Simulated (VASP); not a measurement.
# MoS2 in VASP: single point with PBE

Aim: the single point of MoS2 with PBE.

Everything below comes from runs of VASP 6.6.1. Logs are shortened: lines on timing, memory, paths and dates and some standing lists are left out, and cuts for length are marked.

### Step 1. The cell of the first run

The typed cell holds 54 atoms: a = 9.367 Å, b = 9.367 Å, c = 12.083 Å, α = 90.00°, β = 90.00°, γ = 120.00°.

### Step 2. Single point, PBE

INCAR

```
ALGO     = Normal         # electronic algorithm
EDIFF    = 1E-6           # SCF threshold, eV
ENCUT    = 500            # plane-wave cutoff, eV
GGA      = PE             # functional
GGA_COMPAT= F            
ISIF     = 2              # what is computed and relaxed
ISMEAR   = -1             # smearing method
LASPH    = T              # aspherical terms in the spheres
LCHARG   = F              # write CHGCAR
LREAL    = Auto         
LWAVE    = F              # write WAVECAR
NBANDS   = 267            # bands
NELM     = 120            # most SCF steps
PREC     = Accurate       # precision mode
SIGMA    = 0.01           # smearing width, eV
```

KPOINTS

```
Automatic mesh
0
Gamma
  1 1 1
  0.25 0.25 0.25
```

POSCAR

```
MoS2
1.0
    9.3669867973      0.0000000815      0.0000000000
   -4.6834934673      8.1120484815      0.0000000000
    0.0000000000      0.0000000000     12.0827026900
Mo S
18 36
Direct
    0.2218418807      0.1114914526      0.2500000000
    0.1114914526      0.2218418807      0.7500000000
    0.2218418807      0.4448247860      0.2500000000
    0.1114914526      0.5551752140      0.7500000000
    0.2218418807      0.7781581193      0.2500000000
    0.1114914526      0.8885085474      0.7500000000
    0.5551752140      0.1114914526      0.2500000000
    0.4448247860      0.2218418807      0.7500000000
    0.5551752140      0.4448247860      0.2500000000
    0.4448247860      0.5551752140      0.7500000000
    0.5551752140      0.7781581193      0.2500000000
    0.4448247860      0.8885085474      0.7500000000
    0.8885085474      0.1114914526      0.2500000000
    0.7781581193      0.2218418807      0.7500000000
    0.8885085474      0.4448247860      0.2500000000
    0.7781581193      0.5551752140      0.7500000000
    0.8885085474      0.7781581193      0.2500000000
    0.7781581193      0.8885085474      0.7500000000
    0.2222760194      0.1111292026      0.6192650540
    0.1110573139      0.2222041307      0.3807349460
    0.2222041307      0.1110573139      0.8807349460
    0.1111292026      0.2222760194      0.1192650540
    0.2222760194      0.4444625360      0.6192650540
    0.1110573139      0.5555374640      0.3807349460
    0.2222041307      0.4443906473      0.8807349460
    0.1111292026      0.5556093527      0.1192650540
    0.2222760194      0.7777958693      0.6192650540
    0.1110573139      0.8888707974      0.3807349460
    0.2222041307      0.7777239806      0.8807349460
    0.1111292026      0.8889426861      0.1192650540
    0.5556093527      0.1111292026      0.6192650540
    0.4443906473      0.2222041307      0.3807349460
    0.5555374640      0.1110573139      0.8807349460
    0.4444625360      0.2222760194      0.1192650540
    0.5556093527      0.4444625360      0.6192650540
    0.4443906473      0.5555374640      0.3807349460
    0.5555374640      0.4443906473      0.8807349460
    0.4444625360      0.5556093527      0.1192650540
    0.5556093527      0.7777958693      0.6192650540
    0.4443906473      0.8888707974      0.3807349460
    0.5555374640      0.7777239806      0.8807349460
    0.4444625360      0.8889426861      0.1192650540
    0.8889426861      0.1111292026      0.6192650540
    0.7777239806      0.2222041307      0.3807349460
    0.8888707974      0.1110573139      0.8807349460
    0.7777958693      0.2222760194      0.1192650540
    0.8889426861      0.4444625360      0.6192650540
    0.7777239806      0.5555374640      0.3807349460
    0.8888707974      0.4443906473      0.8807349460
    0.7777958693      0.5556093527      0.1192650540
    0.8889426861      0.7777958693      0.6192650540
    0.7777239806      0.8888707974      0.3807349460
    0.8888707974      0.7777239806      0.8807349460
    0.7777958693      0.8889426861      0.1192650540
```

Potentials or basis: VASP PAW PBE potentials, release 64 (Mo_sv, S).

The run is started by

```sh
$ cat potpaw_PBE.64/Mo_sv/POTCAR potpaw_PBE.64/S/POTCAR > POTCAR
$ mpirun -np 1 vasp_std > vasp.out
```

OUTCAR:

```text
EDIFF = 1E-6
   ENCUT = 500
   GGA = PE
   ISIF = 2
   ISMEAR = -1
   LASPH = T
   LREAL = Auto
   NELM = 120
   PREC = Accurate

 ion  position               nearest neighbor table
   1  0.222  0.111  0.250-  22 2.39  20 2.39  30 2.40  32 2.40  28 2.40  34 2.40   5 3.12  17 3.12
                            13 3.12   7 3.12   3 3.12   9 3.12
   2  0.111  0.222  0.750-  21 2.39  19 2.39  43 2.40  25 2.40  45 2.40  23 2.40   6 3.12   4 3.12
                            18 3.12  14 3.12  10 3.12   8 3.12
   3  0.222  0.445  0.250-  26 2.39  24 2.39  22 2.40  36 2.40  20 2.40  38 2.40   5 3.12  11 3.12
                            15 3.12   9 3.12   1 3.12  13 3.12
   4  0.111  0.555  0.750-  25 2.39  23 2.39  47 2.40  29 2.40  49 2.40  27 2.40   2 3.12  14 3.12
                            16 3.12   6 3.12  12 3.12  10 3.12
   5  0.222  0.778  0.250-  30 2.39  28 2.39  26 2.40  40 2.40  24 2.40  42 2.40   1 3.12   3 3.12
                            15 3.12   7 3.12  17 3.12  11 3.12
   6  0.111  0.889  0.750-  29 2.39  27 2.39  21 2.40  51 2.40  19 2.40  53 2.40   2 3.12  18 3.12
                             4 3.12  16 3.12   8 3.12  12 3.12
   7  0.555  0.111  0.250-  34 2.39  32 2.39  42 2.40  44 2.40  40 2.40  46 2.40  11 3.12   5 3.12
                             1 3.12   9 3.12  15 3.12  13 3.12
   8  0.445  0.222  0.750-  33 2.39  31 2.39  37 2.40  19 2.40  35 2.40  21 2.40  12 3.12  10 3.12
                            16 3.12  14 3.12   6 3.12   2 3.12
   9  0.555  0.445  0.250-  38 2.39  36 2.39  34 2.40  48 2.40  32 2.40  50 2.40  11 3.12   3 3.12
[... 62 lines left out ...]
 A1 = (   9.3669867973,   0.0000000815,   0.0000000000)
 A2 = (  -4.6834934673,   8.1120484815,   0.0000000000)
 A3 = (   0.0000000000,   0.0000000000,  12.0827026900)

Analysis of symmetry for initial positions (statically):
=====================================================================
 Subroutine PRICEL returns following result:

  LATTYP: Found a hexagonal cell.
 ALAT       =     3.1223289331
 C/A-ratio  =     3.8697725157

  Lattice vectors:

 A1 = (   3.1223289331,   0.0000000272,   0.0000000000)
 A2 = (  -1.5611644889,   2.7040161602,   0.0000000000)
 A3 = (   0.0000000000,   0.0000000000,  12.0827026900)

   9 primitive cells build up your supercell.

 Routine SETGRP: Setting up the symmetry group for a
 hexagonal supercell.

 Subroutine GETGRP returns: Found  4 space group operations
 (whereof  2 operations were pure point group operations)
 out of a pool of 24 trial point group operations.

The static configuration has the point symmetry S_2 .
 The point group associated with its full space group is C_2h.

Analysis of symmetry for dynamics (positions and initial velocities):
=====================================================================
 Subroutine PRICEL returns following result:

  LATTYP: Found a hexagonal cell.
 ALAT       =     3.1223289331
 C/A-ratio  =     3.8697725157

  Lattice vectors:

 A1 = (   3.1223289331,   0.0000000272,   0.0000000000)
 A2 = (  -1.5611644889,   2.7040161602,   0.0000000000)
 A3 = (   0.0000000000,   0.0000000000,  12.0827026900)

   9 primitive cells build up your supercell.

 Routine SETGRP: Setting up the symmetry group for a
 hexagonal supercell.

 Subroutine GETGRP returns: Found  4 space group operations
 (whereof  2 operations were pure point group operations)
 out of a pool of 24 trial point group operations.

The dynamic configuration has the point symmetry S_2 .
 The point group associated with its full space group is C_2h.

 Subroutine INISYM returns: Found  4 space group operations
 (whereof  2 operations are pure point group operations),
 and found     9 'primitive' translations

----------------------------------------------------------------------------------------

                                     Primitive cell

  volume of cell :     102.0122

  direct lattice vectors                    reciprocal lattice vectors
     3.122328933  0.000000027  0.000000000     0.320273750  0.184910139  0.000000000
    -1.561164489  2.704016160  0.000000000    -0.000000003  0.369820273  0.000000000
     0.000000000  0.000000000 12.082702690     0.000000000  0.000000000  0.082762940

[... 31 lines left out ...]
     0.106757917  0.061636713  0.000000000     1.000000000  0.000000000  0.000000000
    -0.000000001  0.123273424  0.000000000     0.000000000  1.000000000  0.000000000
     0.000000000  0.000000000  0.082762940     0.000000000  0.000000000  1.000000000

  Length of vectors
     0.123273424  0.123273424  0.082762940

  Shift w.r.t. Gamma in fractional coordinates (k-lattice)
     0.250000000  0.250000000  0.250000000

 Subroutine IBZKPT returns following result:
 ===========================================

 Found      4 irreducible k-points:

 Following reciprocal coordinates:
            Coordinates               Weight
  0.250000  0.250000  0.250000      2.000000
 -0.250000  0.500000  0.250000      4.000000
  0.500000  0.250000  0.250000      4.000000
 -0.250000 -0.250000  0.250000      2.000000
   k-points           NKPTS =      4   k-points in BZ     NKDIM =      4   number of bands    NBANDS=    267
   number of dos      NEDOS =    301   number of ions     NIONS =     54
   total plane-waves  NPLWV = 441000
   dimension x,y,z NGX =    70 NGY =   70 NGZ =   90
   dimension x,y,z NGXF=   140 NGYF=  140 NGZF=  180
   ions per type =              18  36
   NGX,Y,Z   is equivalent  to a cutoff of  12.42, 12.42, 12.38 a.u.
   NGXF,Y,Z  is equivalent  to a cutoff of  24.85, 24.85, 24.77 a.u.
 SYSTEM =  unknown system
   PREC   = accura    normal or accurate (medium, high low for compatibility)
   ISTART =      0    job   : 0-new  1-cont  2-samecut
   ICHARG =      2    charge: 1-file 2-atom 10-const
   ISPIN  =      1    spin polarized calculation?
   LNONCOLLINEAR =      F non collinear calculations
   LSORBIT =      F    spin-orbit coupling
   LASPH  =      T    aspherical Exc in radial PAW
   ENCUT  =  500.0 eV  36.75 Ry    6.06 a.u.  17.08 17.08 22.03*2*pi/ulx,y,z
   NELM   =    120;   NELMIN=  2; NELMDL= -5     # of ELM steps
   EDIFF  = 0.1E-05   stopping-criterion for ELM
   LREAL  =      T    real-space projection
   EDIFFG = 0.1E-04   stopping-criterion for IOM
   NSW    =      0    number of steps for IOM
   IBRION =     -1    ionic relax: 0-MD 1-quasi-New 2-CG
   NFREE  =      0    steps in history (QN), initial steepest desc. (CG)
   ISIF   =      2    stress and relaxation
   ISYM   =      2    0-nonsym 1-usesym 2-fastsym
   POTIM  = 0.5000    time-step for ionic-motion
   TEBEG  =    0.0;   TEEND  =   0.0 temperature during run
   PSTRESS=    0.0 pullay stress
   NELECT =     468.0000    total number of electrons
   NUPDOWN=      -1.0000    fix difference up-down
   EMIN   =  10.00;   EMAX   =-10.00  energy-range for DOS
   EFERMI =   0.00;   METHOD = LEGACY
   ISMEAR =    -1;   SIGMA  =   0.01  broadening in eV -4-tet -1-fermi 0-gaus
   EFERMI_NEDOS =   21; number of points for ismear=-14 and -15
   IALGO  =     38    algorithm
   IMIX   =      4    mixing-type and parameters
     AMIX     =   0.40;   BMIX     =  1.00
     AMIX_MAG =   1.60;   BMIX_MAG =  1.00
  volume/ion in A,a.u.               =      17.00       114.74
  Fermi-wavevector in a.u.,A,eV,Ry     =   1.307752  2.471292 23.268878  1.710214
  Thomas-Fermi vector in A             =   2.438465
   LORBIT       =      0    0 simple, 1 ext, 2 COOP (PROOUT), +10 PAW based schemes
   GGA     = PE    functional components
   LHFCALC =     F    Hartree Fock is set to
   AEXX    =    0.0000 exact exchange contribution
   IVDW    =     0    specifies the selected vdW correction
   LEPSILON=     F    determine dielectric tensor
   LRPA    =     F    only Hartree local field effects (RPA)
 non-spin polarized calculation
  energy-cutoff  :      500.00
  volume of cell :      918.11
 maximum number of plane-waves:     23331
 NGX is ok and might be reduce to    70

 number of electron     468.0000039 magnetization

 Free energy of the ion-electron system (eV)
  ---------------------------------------------------
  ext. energy  EPLUGINS =         0.00000000
  ---------------------------------------------------
  free energy    TOTEN  =      -391.34290511 eV

  energy without entropy =     -391.34290511  energy(sigma->0) =     -391.34290511

 E-fermi :   7.7838     XC(G=0): -11.1201

 val. band max:        7.4752216596   @ k =  -0.2500  -0.2500   0.2500
 cond. band min:       9.1426504220   @ k =  -0.2500   0.5000   0.2500
 fundamental gap:      1.6674287623
 Fermi energy:         7.7838230233

 k-point     1 :       0.2500    0.2500    0.2500
  band No.  band energies     occupation
      1     -53.3712      2.00000
      2     -53.3712      2.00000
      3     -53.3608      2.00000
      4     -53.3608      2.00000
      5     -53.3608      2.00000
      6     -53.3608      2.00000
[... 985 lines left out ...]
    245       9.7984      0.00000
    246       9.8002      0.00000
 [bands above 246 left out]

------------------------ aborting loop because EDIFF is reached ----------------------------------------

  FORCE on cell =-STRESS in cart. coord.  units (eV):
  Direction    XX          YY          ZZ          XY          YZ          ZX
  --------------------------------------------------------------------------------------
  -------------------------------------------------------------------------------------
  Total       35.7899898     35.0790417     22.4227951     -0.6156991      0.1455881      0.0840553
  in kB       62.4564966     61.2158333     39.1296347     -1.0744459      0.2540633      0.1466835
  external PRESSURE =      54.2673215 kB  Pullay stress =       0.0000000 kB

 VOLUME and BASIS-vectors are now :
 -----------------------------------------------------------------------------
  energy-cutoff  :      500.00
  volume of cell :      918.11
      direct lattice vectors                 reciprocal lattice vectors
     9.366986797  0.000000081  0.000000000     0.106757917  0.061636713  0.000000000
    -4.683493467  8.112048482  0.000000000    -0.000000001  0.123273424  0.000000000
     0.000000000  0.000000000 12.082702690     0.000000000  0.000000000  0.082762940

 POSITION                                       TOTAL-FORCE (eV/Angst)
 -----------------------------------------------------------------------------------
      1.55582      0.90442      3.02068         0.102722     -0.059307      0.000000
      0.00534      1.79959      9.06203        -0.102722      0.059307      0.000000
     -0.00534      3.60844      3.02068         0.102722     -0.059307      0.000000
     -1.55582      4.50361      9.06203        -0.102722      0.059307      0.000000
     -1.56651      6.31246      3.02068         0.102722     -0.059307      0.000000
     -3.11699      7.20762      9.06203        -0.102722      0.059307      0.000000
[... 46 lines left out ...]
      4.68358      6.30893     10.64166         0.051635     -0.026297     -0.018915
      3.12225      7.21115      1.44104        -0.051635      0.026297      0.018915
 -----------------------------------------------------------------------------------
    total drift:                                0.000000      0.000000      0.000000

  FREE ENERGIE OF THE ION-ELECTRON SYSTEM (eV)
  ---------------------------------------------------
  free  energy   TOTEN  =      -391.3429051080 eV

  energy  without entropy=     -391.3429051080  energy(sigma->0) =     -391.34290511
```

It took 26 min on 1 thread of Intel Xeon Platinum 8375C at 2.90GHz (Ice Lake), shared host; peak memory 1.2 GiB.

Results:

```yaml
Free_energy: -391.3429 eV
Pressure: 5.4 GPa
Largest_force: 0.119 eV/Å
Band_gap_on_the_k_mesh: 1.67 eV
```

Forces on the atoms (eV/Å):
```
Mo   0.103 -0.059  0.000
Mo  -0.103  0.059  0.000
Mo   0.103 -0.059  0.000
Mo  -0.103  0.059  0.000
Mo   0.103 -0.059  0.000
Mo  -0.103  0.059  0.000
Mo   0.103 -0.059  0.000
Mo  -0.103  0.059  0.000
Mo   0.103 -0.059  0.000
Mo  -0.103  0.059  0.000
Mo   0.103 -0.059  0.000
Mo  -0.103  0.059  0.000
Mo   0.103 -0.059  0.000
Mo  -0.103  0.059  0.000
Mo   0.103 -0.059  0.000
Mo  -0.103  0.059  0.000
Mo   0.103 -0.059  0.000
Mo  -0.103  0.059  0.000
S    0.049 -0.032  0.019
S   -0.049  0.032 -0.019
S    0.052 -0.026 -0.019
S   -0.052  0.026  0.019
S    0.049 -0.032  0.019
S   -0.049  0.032 -0.019
S    0.052 -0.026 -0.019
S   -0.052  0.026  0.019
S    0.049 -0.032  0.019
S   -0.049  0.032 -0.019
S    0.052 -0.026 -0.019
S   -0.052  0.026  0.019
S    0.049 -0.032  0.019
S   -0.049  0.032 -0.019
S    0.052 -0.026 -0.019
S   -0.052  0.026  0.019
S    0.049 -0.032  0.019
S   -0.049  0.032 -0.019
S    0.052 -0.026 -0.019
S   -0.052  0.026  0.019
S    0.049 -0.032  0.019
S   -0.049  0.032 -0.019
S    0.052 -0.026 -0.019
S   -0.052  0.026  0.019
S    0.049 -0.032  0.019
S   -0.049  0.032 -0.019
S    0.052 -0.026 -0.019
S   -0.052  0.026  0.019
S    0.049 -0.032  0.019
S   -0.049  0.032 -0.019
S    0.052 -0.026 -0.019
S   -0.052  0.026  0.019
S    0.049 -0.032  0.019
S   -0.049  0.032 -0.019
S    0.052 -0.026 -0.019
S   -0.052  0.026  0.019
```

Levels at points of the mesh, in eV from the valence-band top:
| k point | band 231 | band 232 | band 233 | band 234 | band 235 | band 236 | band 237 | band 238 |
| --- | --- | --- | --- | --- | --- | --- | --- | --- |
| (0.25, 0.25, 0.25) | -0.42 | -0.26 | -0.19 | 0.00 | 1.67 | 1.67 | 1.85 | 1.85 |

Caveat: the cell stands under pressure; a shifted mesh leaves out Γ, where band edges can lie.
